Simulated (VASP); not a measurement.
# Nb (Fm-3m) in VASP: single point with PBEsol

Aim: the single point of Nb with PBEsol.

Everything below comes from runs of VASP 6.6.1. Logs are shortened: lines on timing, memory, paths and dates and some standing lists are left out, and cuts for length are marked.

**1. The cell of the first run**

Symmetry: Fm-3m, No. 225, cubic system. Conventional cell: a = 4.357 Å, b = 4.357 Å, c = 4.357 Å, α = 90.00°, β = 90.00°, γ = 90.00°. Within 4.1 Å of Nb (site symmetry m-3m) lie 12 Nb at 3.08 Å.

This isn't the form of Nb at room conditions, which is bcc.

**2. Single point, PBEsol (Rh replaced by Nb, lengths x 1.093, strained)**

File INCAR:

```
SYSTEM = Nb
ALGO     = Normal         ! electronic algorithm
EDIFF    = 1E-6           ! SCF threshold, eV
ENCUT    = 500            ! plane-wave cutoff, eV
GGA      = PS             ! functional
GGA_COMPAT= .False.      
ISIF     = 2              ! what is computed and relaxed
ISMEAR   = 0              ! smearing method
LASPH    = .True.         ! aspherical terms in the spheres
LCHARG   = .False.        ! write CHGCAR
LREAL    = .False.        ! projectors in reciprocal space
LWAVE    = .False.        ! write WAVECAR
NBANDS   = 12             ! bands
NELM     = 120            ! most SCF steps
PREC     = Accurate       ! precision mode
SIGMA    = 0.1            ! smearing width, eV
```

File KPOINTS:

```
k-points
0
Gamma
  16 16 16
  0 0 0
```

File POSCAR:

```
Nb
1.0
    0.0000000000      2.1786132269      2.1786132269
    2.1786132269      0.0000000000      2.1786132269
    2.1786132269      2.1786132269      0.0000000000
Nb
1
Direct
    0.0000000000      0.0000000000      0.0000000000
```

Potentials or basis: VASP PAW PBE potentials, release 64 (Nb_sv).

Launch:

```console
$ cat potpaw_PBE.64/Nb_sv/POTCAR > POTCAR
$ mpirun -np 1 vasp_std > vasp.out
```

OUTCAR:

```text
SYSTEM = Nb
   EDIFF = 1E-6
   ENCUT = 500
   GGA = PS
   ISIF = 2
   ISMEAR = 0
   LASPH = .True.
   LREAL = .False.
   NELM = 120
   PREC = Accurate

 ion  position               nearest neighbor table
   1  0.000  0.000  0.000-

  LATTYP: Found a face centered cubic cell.
 ALAT       =     4.3572264538

  Lattice vectors:

 A1 = (   0.0000000000,   2.1786132269,   2.1786132269)
 A2 = (   2.1786132269,   0.0000000000,   2.1786132269)
 A3 = (   2.1786132269,   2.1786132269,   0.0000000000)

Analysis of symmetry for initial positions (statically):
=====================================================================
 Subroutine PRICEL returns:
 Original cell was already a primitive cell.

 Routine SETGRP: Setting up the symmetry group for a
 face centered cubic supercell.

 Subroutine GETGRP returns: Found 48 space group operations
 (whereof 48 operations were pure point group operations)
 out of a pool of 48 trial point group operations.

The static configuration has the point symmetry O_h .

Analysis of symmetry for dynamics (positions and initial velocities):
=====================================================================
 Subroutine PRICEL returns:
 Original cell was already a primitive cell.

 Routine SETGRP: Setting up the symmetry group for a
 face centered cubic supercell.

 Subroutine GETGRP returns: Found 48 space group operations
 (whereof 48 operations were pure point group operations)
 out of a pool of 48 trial point group operations.

The dynamic configuration has the point symmetry O_h .

 Subroutine INISYM returns: Found 48 space group operations
 (whereof 48 operations are pure point group operations),
 and found     1 'primitive' translations

----------------------------------------------------------------------------------------

                                     Primitive cell

  volume of cell :      20.6809

  direct lattice vectors                    reciprocal lattice vectors
     0.000000000  2.178613227  2.178613227    -0.229503793  0.229503793  0.229503793
     2.178613227  0.000000000  2.178613227     0.229503793 -0.229503793  0.229503793
     2.178613227  2.178613227  0.000000000     0.229503793  0.229503793 -0.229503793

  length of vectors
     3.081024373  3.081024373  3.081024373     0.397512231  0.397512231  0.397512231

  position of ions in fractional coordinates (direct lattice)
     0.000000000  0.000000000  0.000000000

  ion indices of the primitive-cell ions
   primitive index   ion index
                 1           1

----------------------------------------------------------------------------------------

 KPOINTS: k-points

Automatic generation of k-mesh.
 Grid dimensions read from file:
 generate k-points for:   16   16   16

 Generating k-lattice:

  Cartesian coordinates                     Fractional coordinates (reciprocal lattice)
    -0.014343987  0.014343987  0.014343987     0.062500000  0.000000000  0.000000000
     0.014343987 -0.014343987  0.014343987     0.000000000  0.062500000  0.000000000
     0.014343987  0.014343987 -0.014343987     0.000000000  0.000000000  0.062500000

  Length of vectors
     0.024844514  0.024844514  0.024844514

  Shift w.r.t. Gamma in fractional coordinates (k-lattice)
     0.000000000  0.000000000  0.000000000

 Subroutine IBZKPT returns following result:
 ===========================================

 Found    145 irreducible k-points:

 Following reciprocal coordinates:
            Coordinates               Weight
  0.000000  0.000000  0.000000      1.000000
  0.062500  0.000000  0.000000      8.000000
  0.125000  0.000000  0.000000      8.000000
  0.187500  0.000000  0.000000      8.000000
  0.250000  0.000000  0.000000      8.000000
  0.312500  0.000000  0.000000      8.000000
[... 16 lines left out ...]
 -0.125000  0.062500  0.000000     24.000000
 -0.062500  0.062500  0.000000     12.000000
 [... further k-points ...]
   k-points           NKPTS =    145   k-points in BZ     NKDIM =    145   number of bands    NBANDS=     12
   number of dos      NEDOS =    301   number of ions     NIONS =      1
   total plane-waves  NPLWV =  13824
   dimension x,y,z NGX =    24 NGY =   24 NGZ =   24
   dimension x,y,z NGXF=    48 NGYF=   48 NGZF=   48
   ions per type =               1
   NGX,Y,Z   is equivalent  to a cutoff of  12.95, 12.95, 12.95 a.u.
   NGXF,Y,Z  is equivalent  to a cutoff of  25.90, 25.90, 25.90 a.u.
 SYSTEM =  Nb
   PREC   = accura    normal or accurate (medium, high low for compatibility)
   ISTART =      0    job   : 0-new  1-cont  2-samecut
   ICHARG =      2    charge: 1-file 2-atom 10-const
   ISPIN  =      1    spin polarized calculation?
   LNONCOLLINEAR =      F non collinear calculations
   LSORBIT =      F    spin-orbit coupling
   LASPH  =      T    aspherical Exc in radial PAW
   ENCUT  =  500.0 eV  36.75 Ry    6.06 a.u.   5.62  5.62  5.62*2*pi/ulx,y,z
   NELM   =    120;   NELMIN=  2; NELMDL= -5     # of ELM steps
   EDIFF  = 0.1E-05   stopping-criterion for ELM
   LREAL  =      F    real-space projection
   EDIFFG = 0.1E-04   stopping-criterion for IOM
   NSW    =      0    number of steps for IOM
   IBRION =     -1    ionic relax: 0-MD 1-quasi-New 2-CG
   NFREE  =      0    steps in history (QN), initial steepest desc. (CG)
   ISIF   =      2    stress and relaxation
   ISYM   =      2    0-nonsym 1-usesym 2-fastsym
   POTIM  = 0.5000    time-step for ionic-motion
   TEBEG  =    0.0;   TEEND  =   0.0 temperature during run
   PSTRESS=    0.0 pullay stress
   NELECT =      13.0000    total number of electrons
   NUPDOWN=      -1.0000    fix difference up-down
   EMIN   =  10.00;   EMAX   =-10.00  energy-range for DOS
   EFERMI =   0.00;   METHOD = LEGACY
   ISMEAR =     0;   SIGMA  =   0.10  broadening in eV -4-tet -1-fermi 0-gaus
   EFERMI_NEDOS =   21; number of points for ismear=-14 and -15
   IALGO  =     38    algorithm
   IMIX   =      4    mixing-type and parameters
     AMIX     =   0.40;   BMIX     =  1.00
     AMIX_MAG =   1.60;   BMIX_MAG =  1.00
  volume/ion in A,a.u.               =      20.68       139.56
  Fermi-wavevector in a.u.,A,eV,Ry     =   1.402380  2.650115 26.758178  1.966671
  Thomas-Fermi vector in A             =   2.525148
   LORBIT       =      0    0 simple, 1 ext, 2 COOP (PROOUT), +10 PAW based schemes
   GGA     = PS    functional components
   LHFCALC =     F    Hartree Fock is set to
   AEXX    =    0.0000 exact exchange contribution
   IVDW    =     0    specifies the selected vdW correction
   LEPSILON=     F    determine dielectric tensor
   LRPA    =     F    only Hartree local field effects (RPA)
 non-spin polarized calculation
 Gauss-broadening in eV      SIGMA  =   0.10
  energy-cutoff  :      500.00
  volume of cell :       20.68
 maximum number of plane-waves:       544
   NGX = 11   NGY = 11   NGZ = 11

 number of electron      13.0000001 magnetization

 Free energy of the ion-electron system (eV)
  ---------------------------------------------------
  ext. energy  EPLUGINS =         0.00000000
  ---------------------------------------------------
  free energy    TOTEN  =       -10.44731933 eV

  energy without entropy =      -10.43913617  energy(sigma->0) =      -10.44322775

 E-fermi :   9.5347     XC(G=0): -11.9321

 val. band max:        9.5333660234   @ k =   0.5000   0.0000   0.0000
 cond. band min:       9.5665004593   @ k =  -0.1875   0.1875   0.0000
 fundamental gap:      0.0331344360
 Fermi energy:         9.5347091376

 k-point     1 :       0.0000    0.0000    0.0000
  band No.  band energies     occupation
      1     -45.2887      2.00000
      2     -20.8477      2.00000
      3     -20.8477      2.00000
      4     -20.8477      2.00000
      5       3.5507      2.00000
      6       9.6917      0.02638
      7       9.6917      0.02638
      8       9.6917      0.02638
      9      11.9472      0.00000
     10      11.9472      0.00000
     11      21.2481      0.00000
     12      25.5667      0.00000

 k-point     2 :       0.0625    0.0000    0.0000
  band No.  band energies     occupation
      1     -45.2838      2.00000
      2     -20.8827      2.00000
      3     -20.8522      2.00000
      4     -20.8522      2.00000
      5       3.6818      2.00000
      6       9.5932      0.40837
      7       9.7514      0.00218
      8       9.7514      0.00218
      9      11.8976      0.00000
     10      11.8976      0.00000
     11      21.5049      0.00000
     12      24.9683      0.00000

 k-point     3 :       0.1250    0.0000    0.0000
  band No.  band energies     occupation
      1     -45.2700      2.00000
      2     -20.9815      2.00000
      3     -20.8649      2.00000
      4     -20.8649      2.00000
      5       4.0576      2.00000
      6       9.3460      1.99240
      7       9.9000      0.00000
      8       9.9000      0.00000
      9      11.7968      0.00000
     10      11.7968      0.00000
     11      22.1777      0.00000
     12      23.8456      0.00000
[... 286 lines left out ...]
 k-point    23 :      -0.1250    0.0625    0.0000
  band No.  band energies     occupation
      1     -45.2598      2.00000
      2     -21.0399      2.00000
      3     -20.8975      2.00000
      4     -20.8640      2.00000
      5       4.3367      2.00000
      6       9.1570      2.00000
      7      10.0055      0.00000
      8      10.0154      0.00000
      9      11.4943      0.00000
     10      12.0076      0.00000
     11      22.6440      0.00000
     12      23.5031      0.00000

 k-point    24 :      -0.0625    0.0625    0.0000
  band No.  band energies     occupation
      1     -45.2760      2.00000
      2     -20.9317      2.00000
      3     -20.8724      2.00000
      4     -20.8537      2.00000
      5       3.8950      2.00000
      6       9.4272      1.87171
      7       9.8372      0.00002
      8       9.8685      0.00000
      9      11.7023      0.00000
     10      11.9541      0.00000
     11      21.9094      0.00000
     12      24.4254      0.00000

 [... further k-points ...]

------------------------ aborting loop because EDIFF is reached ----------------------------------------

  FORCE on cell =-STRESS in cart. coord.  units (eV):
  Direction    XX          YY          ZZ          XY          YZ          ZX
  --------------------------------------------------------------------------------------
  -------------------------------------------------------------------------------------
  Total       -2.3656341     -2.3656341     -2.3656341     -0.0000000     -0.0000000      0.0000000
  in kB     -183.2684666   -183.2684666   -183.2684666     -0.0000000     -0.0000000      0.0000000
  external PRESSURE =    -183.2684666 kB  Pullay stress =       0.0000000 kB

 VOLUME and BASIS-vectors are now :
 -----------------------------------------------------------------------------
  energy-cutoff  :      500.00
  volume of cell :       20.68
      direct lattice vectors                 reciprocal lattice vectors
     0.000000000  2.178613227  2.178613227    -0.229503793  0.229503793  0.229503793
     2.178613227  0.000000000  2.178613227     0.229503793 -0.229503793  0.229503793
     2.178613227  2.178613227  0.000000000     0.229503793  0.229503793 -0.229503793

 POSITION                                       TOTAL-FORCE (eV/Angst)
 -----------------------------------------------------------------------------------
      0.00000      0.00000      0.00000        -0.000000      0.000000     -0.000000
 -----------------------------------------------------------------------------------
    total drift:                                0.000000      0.000000      0.000000

  FREE ENERGIE OF THE ION-ELECTRON SYSTEM (eV)
  ---------------------------------------------------
  free  energy   TOTEN  =       -10.4473193312 eV

  energy  without entropy=      -10.4391361669  energy(sigma->0) =      -10.44322775
```

Run time: 22 s. Hardware: 1 thread of Intel Xeon 8481C, shared host; peak memory 0.16 GiB.

What came out:

```
Free energy            : -10.4473 eV
Pressure               : -18.3 GPa
Band gap on the k mesh : zero (an odd number of electrons rules out a gap without spin polarisation)
```

Caveat: the cell differs from its parent crystal (Rh replaced by Nb, lengths x 1.093, strained); the cell stands under tension; the PAW data sets were made with another functional, which shifts forces and pressure a little.

The gap in the log of VASP goes by the Fermi energy; the results here count the filled bands.